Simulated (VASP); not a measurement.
# MgI2 (P-3m1) in VASP: notebook, part 2 of 2

VASP 6.6.1. The steps go on from the part before.

**4. Single point, LDA**

This run uses another cell than the first one, of 34.72 Å³/atom.

Input file INCAR:

```
SYSTEM = MgI2
PREC = Accurate
ENCUT = 520
EDIFF = 1E-6
ISMEAR = -1
SIGMA = 0.05
LREAL = .FALSE.
LASPH = .TRUE.
NELM = 80
ALGO = Normal
ISIF = 2
LWAVE = .FALSE.
LCHARG = .FALSE.
GGA = CA
NBANDS = 15
```

Input file KPOINTS:

```
regular mesh
0
G
  8 8 4
  0 0 0
```

Input file POSCAR:

```
MgI2
1.0
    4.1674180176      0.0000000000      0.0000000000
   -2.0837090088      3.6090898714      0.0000000000
    0.0000000000      0.0000000000      6.9255642418
I Mg
2 1
Direct
    0.6666666667      0.3333333333      0.7500000000
    0.3333333333      0.6666666667      0.2500000000
    0.0000000000      0.0000000000      0.0000000000
```

Potentials or basis: VASP PAW LDA potentials, release 64 (I, Mg).

Run with:

```console
cat potpaw_LDA.64/I/POTCAR potpaw_LDA.64/Mg/POTCAR > POTCAR
mpirun -np 1 vasp_std > vasp.out
```

OUTCAR:

```text
SYSTEM = MgI2
   PREC = Accurate
   ENCUT = 520
   EDIFF = 1E-6
   ISMEAR = -1
   LREAL = .FALSE.
   LASPH = .TRUE.
   NELM = 80
   ISIF = 2
   GGA = CA

 ion  position               nearest neighbor table
   1  0.667  0.333  0.750-   3 2.96   3 2.96   3 2.96
   2  0.333  0.667  0.250-   3 2.96   3 2.96   3 2.96
   3  0.000  0.000  0.000-   1 2.96   2 2.96   2 2.96   1 2.96   1 2.96   2 2.96

  LATTYP: Found a hexagonal cell.
 ALAT       =     4.1674180176
 C/A-ratio  =     1.6618357488

  Lattice vectors:

 A1 = (   4.1674180176,   0.0000000000,   0.0000000000)
 A2 = (  -2.0837090088,   3.6090898714,   0.0000000000)
 A3 = (   0.0000000000,   0.0000000000,   6.9255642418)

Analysis of symmetry for initial positions (statically):
=====================================================================
 Subroutine PRICEL returns:
 Original cell was already a primitive cell.

 Routine SETGRP: Setting up the symmetry group for a
 hexagonal supercell.

 Subroutine GETGRP returns: Found 12 space group operations
 (whereof 12 operations were pure point group operations)
 out of a pool of 24 trial point group operations.

The static configuration has the point symmetry D_3d.

Analysis of symmetry for dynamics (positions and initial velocities):
=====================================================================
 Subroutine PRICEL returns:
 Original cell was already a primitive cell.

 Routine SETGRP: Setting up the symmetry group for a
 hexagonal supercell.

 Subroutine GETGRP returns: Found 12 space group operations
 (whereof 12 operations were pure point group operations)
 out of a pool of 24 trial point group operations.

The dynamic configuration has the point symmetry D_3d.

 Subroutine INISYM returns: Found 12 space group operations
 (whereof 12 operations are pure point group operations),
 and found     1 'primitive' translations

----------------------------------------------------------------------------------------

                                     Primitive cell

  volume of cell :     104.1645

  direct lattice vectors                    reciprocal lattice vectors
     4.167418018  0.000000000  0.000000000     0.239956730  0.138539083  0.000000000
    -2.083709009  3.609089871  0.000000000     0.000000000  0.277078165  0.000000000
     0.000000000  0.000000000  6.925564242     0.000000000  0.000000000  0.144392567

  length of vectors
     4.167418018  4.167418018  6.925564242     0.277078165  0.277078165  0.144392567

  position of ions in fractional coordinates (direct lattice)
     0.666666667  0.333333333  0.750000000
     0.333333333  0.666666667  0.250000000
     0.000000000  0.000000000  0.000000000

  ion indices of the primitive-cell ions
   primitive index   ion index
                 1           1
                 2           2
                 3           3

----------------------------------------------------------------------------------------

 KPOINTS: regular mesh

Automatic generation of k-mesh.
 Grid dimensions read from file:
 generate k-points for:    8    8    4

 Generating k-lattice:

  Cartesian coordinates                     Fractional coordinates (reciprocal lattice)
     0.029994591  0.017317385  0.000000000     0.125000000  0.000000000  0.000000000
     0.000000000  0.034634771  0.000000000     0.000000000  0.125000000  0.000000000
     0.000000000  0.000000000  0.036098142     0.000000000  0.000000000  0.250000000

  Length of vectors
     0.034634771  0.034634771  0.036098142

  Shift w.r.t. Gamma in fractional coordinates (k-lattice)
     0.000000000  0.000000000  0.000000000

 Subroutine IBZKPT returns following result:
 ===========================================

 Found     35 irreducible k-points:

 Following reciprocal coordinates:
            Coordinates               Weight
  0.000000  0.000000  0.000000      1.000000
  0.125000  0.000000  0.000000      6.000000
  0.250000  0.000000  0.000000      6.000000
  0.375000 -0.000000  0.000000      6.000000
  0.500000  0.000000  0.000000      3.000000
  0.125000  0.125000  0.000000      6.000000
[... 16 lines left out ...]
 -0.125000  0.500000  0.250000     12.000000
  0.250000  0.250000  0.250000     12.000000
 [... further k-points ...]
   k-points           NKPTS =     35   k-points in BZ     NKDIM =     35   number of bands    NBANDS=     15
   number of dos      NEDOS =    301   number of ions     NIONS =      3
   total plane-waves  NPLWV =  55296
   dimension x,y,z NGX =    32 NGY =   32 NGZ =   54
   dimension x,y,z NGXF=    64 NGYF=   64 NGZF=  108
   ions per type =               2   1
   NGX,Y,Z   is equivalent  to a cutoff of  12.77, 12.77, 12.96 a.u.
   NGXF,Y,Z  is equivalent  to a cutoff of  25.53, 25.53, 25.93 a.u.
 SYSTEM =  MgI2
   PREC   = accura    normal or accurate (medium, high low for compatibility)
   ISTART =      0    job   : 0-new  1-cont  2-samecut
   ICHARG =      2    charge: 1-file 2-atom 10-const
   ISPIN  =      1    spin polarized calculation?
   LNONCOLLINEAR =      F non collinear calculations
   LSORBIT =      F    spin-orbit coupling
   LASPH  =      T    aspherical Exc in radial PAW
   ENCUT  =  520.0 eV  38.22 Ry    6.18 a.u.   7.75  7.75 12.88*2*pi/ulx,y,z
   NELM   =     80;   NELMIN=  2; NELMDL= -5     # of ELM steps
   EDIFF  = 0.1E-05   stopping-criterion for ELM
   LREAL  =      F    real-space projection
   EDIFFG = 0.1E-04   stopping-criterion for IOM
   NSW    =      0    number of steps for IOM
   IBRION =     -1    ionic relax: 0-MD 1-quasi-New 2-CG
   NFREE  =      0    steps in history (QN), initial steepest desc. (CG)
   ISIF   =      2    stress and relaxation
   ISYM   =      2    0-nonsym 1-usesym 2-fastsym
   POTIM  = 0.5000    time-step for ionic-motion
   TEBEG  =    0.0;   TEEND  =   0.0 temperature during run
   PSTRESS=    0.0 pullay stress
   NELECT =      16.0000    total number of electrons
   NUPDOWN=      -1.0000    fix difference up-down
   EMIN   =  10.00;   EMAX   =-10.00  energy-range for DOS
   EFERMI =   0.00;   METHOD = LEGACY
   ISMEAR =    -1;   SIGMA  =   0.05  broadening in eV -4-tet -1-fermi 0-gaus
   EFERMI_NEDOS =   21; number of points for ismear=-14 and -15
   IALGO  =     38    algorithm
   IMIX   =      4    mixing-type and parameters
     AMIX     =   0.40;   BMIX     =  1.00
     AMIX_MAG =   1.60;   BMIX_MAG =  1.00
  volume/ion in A,a.u.               =      34.72       234.31
  Fermi-wavevector in a.u.,A,eV,Ry     =   0.876748  1.656814 10.458626  0.768687
  Thomas-Fermi vector in A             =   1.996601
   LORBIT       =      0    0 simple, 1 ext, 2 COOP (PROOUT), +10 PAW based schemes
   GGA     = CA    functional components
   LHFCALC =     F    Hartree Fock is set to
   AEXX    =    0.0000 exact exchange contribution
   IVDW    =     0    specifies the selected vdW correction
   LEPSILON=     F    determine dielectric tensor
   LRPA    =     F    only Hartree local field effects (RPA)
 non-spin polarized calculation
  energy-cutoff  :      520.00
  volume of cell :      104.16
 maximum number of plane-waves:      2822
 NGX is ok and might be reduce to    32

 number of electron      16.0000000 magnetization

 Free energy of the ion-electron system (eV)
  ---------------------------------------------------
  ext. energy  EPLUGINS =         0.00000000
  ---------------------------------------------------
  free energy    TOTEN  =        -9.01679329 eV

  energy without entropy =       -9.01679329  energy(sigma->0) =       -9.01679329

 E-fermi :   3.0971     XC(G=0):  -8.5160

 val. band max:        2.0044227398   @ k =   0.0000   0.0000   0.0000
 cond. band min:       5.2918965684   @ k =   0.5000   0.0000   0.5000
 fundamental gap:      3.2874738286
 Fermi energy:         3.0971140335

 k-point     1 :       0.0000    0.0000    0.0000
  band No.  band energies     occupation
      1      -9.9966      2.00000
      2      -9.3521      2.00000
      3      -1.5446      2.00000
      4       1.6533      2.00000
      5       1.6533      2.00000
      6       1.9859      2.00000
      7       2.0044      2.00000
      8       2.0044      2.00000
      9       5.3004      0.00000
     10       6.6819      0.00000
     11       8.6689      0.00000
     12       8.6689      0.00000
     13       9.3556      0.00000
     14      10.1944      0.00000
[... 401 lines left out ...]
      2      -9.1425      2.00000
      3      -1.1696      2.00000
      4      -0.6555      2.00000
      5       0.0030      2.00000
      6       0.4382      2.00000
      7       0.8277      2.00000
      8       1.4640      2.00000
      9       6.0920      0.00000
     10       7.6311      0.00000
     11       8.5406      0.00000
     12       9.0456      0.00000
     13       9.5108      0.00000
     14       9.5957      0.00000
     15      10.7406      0.00000

 [... further k-points ...]
[... 5 lines left out ...]
  --------------------------------------------------------------------------------------
  -------------------------------------------------------------------------------------
  Total       -1.5796798     -1.5796798     -1.9167482      0.0000000      0.0000000      0.0000000
  in kB      -24.2973960    -24.2973960    -29.4819170      0.0000000      0.0000000      0.0000000
  external PRESSURE =     -26.0255696 kB  Pullay stress =       0.0000000 kB

 VOLUME and BASIS-vectors are now :
 -----------------------------------------------------------------------------
  energy-cutoff  :      520.00
  volume of cell :      104.16
      direct lattice vectors                 reciprocal lattice vectors
     4.167418018  0.000000000  0.000000000     0.239956730  0.138539083  0.000000000
    -2.083709009  3.609089871  0.000000000     0.000000000  0.277078165  0.000000000
     0.000000000  0.000000000  6.925564242     0.000000000  0.000000000  0.144392567

 POSITION                                       TOTAL-FORCE (eV/Angst)
 -----------------------------------------------------------------------------------
      2.08371      1.20303      5.19417         0.000000      0.000000      0.464755
     -0.00000      2.40606      1.73139        -0.000000     -0.000000     -0.464755
      0.00000      0.00000      0.00000         0.000000      0.000000      0.000000
 -----------------------------------------------------------------------------------
    total drift:                                0.000000     -0.000000      0.000000

  FREE ENERGIE OF THE ION-ELECTRON SYSTEM (eV)
  ---------------------------------------------------
  free  energy   TOTEN  =        -9.0167932856 eV

  energy  without entropy=       -9.0167932856  energy(sigma->0) =       -9.01679329
```

OSZICAR:

```text
N       E                     dE             d eps       ncg     rms          rms(c)
DAV:   1     0.745923869546E+02    0.74592E+02   -0.57684E+03  1050   0.839E+02
DAV:   2    -0.298832309984E+01   -0.77581E+02   -0.70597E+02  1466   0.130E+02
DAV:   3    -0.910017635309E+01   -0.61119E+01   -0.60873E+01  1393   0.422E+01
DAV:   4    -0.921688613863E+01   -0.11671E+00   -0.11670E+00  1441   0.692E+00
DAV:   5    -0.921865050997E+01   -0.17644E-02   -0.17644E-02  1400   0.794E-01    0.393E+00
DAV:   6    -0.905980394258E+01    0.15885E+00   -0.11030E-01  1218   0.173E+00    0.266E+00
DAV:   7    -0.901993351901E+01    0.39870E-01   -0.94529E-02  1211   0.151E+00    0.662E-01
DAV:   8    -0.901691204957E+01    0.30215E-02   -0.80414E-03  1218   0.501E-01    0.252E-01
DAV:   9    -0.901681837421E+01    0.93675E-04   -0.10593E-03  1351   0.176E-01    0.116E-01
DAV:  10    -0.901679410513E+01    0.24269E-04   -0.54087E-05  1337   0.457E-02    0.402E-02
DAV:  11    -0.901679328563E+01    0.81951E-06   -0.50622E-06  1323   0.132E-02
   1 F= -.90167933E+01 E0= -.90167933E+01  d E =-.365944E-10
```

Run time: 35 s. Hardware: 1 thread of Intel Xeon Platinum 8259CL at 2.50GHz (Skylake/Cascade Lake), shared host; peak memory 0.22 GiB.

Results:

| Property | Result |
| --- | --- |
| Free energy | -9.0168 eV |
| Pressure | -2.6 GPa |
| Largest force | 0.465 eV/Å |
| Band gap on the k mesh | 3.29 eV (least direct gap 3.30 eV) |

Forces in eV/Å, atoms in the order of the input:
```
I    0.000  0.000  0.465
I    0.000  0.000 -0.465
Mg   0.000  0.000  0.000
```

Stress tensor (GPa, compression positive):
```
-2.43  0.00  0.00
 0.00 -2.43  0.00
 0.00  0.00 -2.95
```

Caveat: spin-orbit coupling is left out, which moves the levels of the heavy elements.

**5. Overview**

| cell | gap on the mesh (eV) | pressure (GPa) | largest force (eV/Å) |
| --- | --- | --- | --- |
| a = 4.084, b = 4.084, c = 6.787 Å, angles 90.0, 90.0, 120.0°, 3 atoms | 3.36 | -1.0 | 0.21 |
| a = 4.112, b = 4.112, c = 6.834 Å, angles 90.0, 90.0, 120.0°, 3 atoms | 3.34 | -1.6 | 0.30 |
| a = 4.167, b = 4.167, c = 6.926 Å, angles 90.0, 90.0, 120.0°, 3 atoms | 3.29 | -2.6 | 0.46 |

Alike in all rows: task single point; level LDA; potentials or basis VASP PAW LDA potentials, release 64 (I, Mg); no spin polarisation; k mesh 8 × 8 × 4; cutoff (eV) 520; smearing fermi-dirac 0.05 eV.

Caveats: spin-orbit coupling is left out, which moves the levels of the heavy elements.

Total energies depend on the potentials used, so only differences within one code and one set of settings carry meaning.
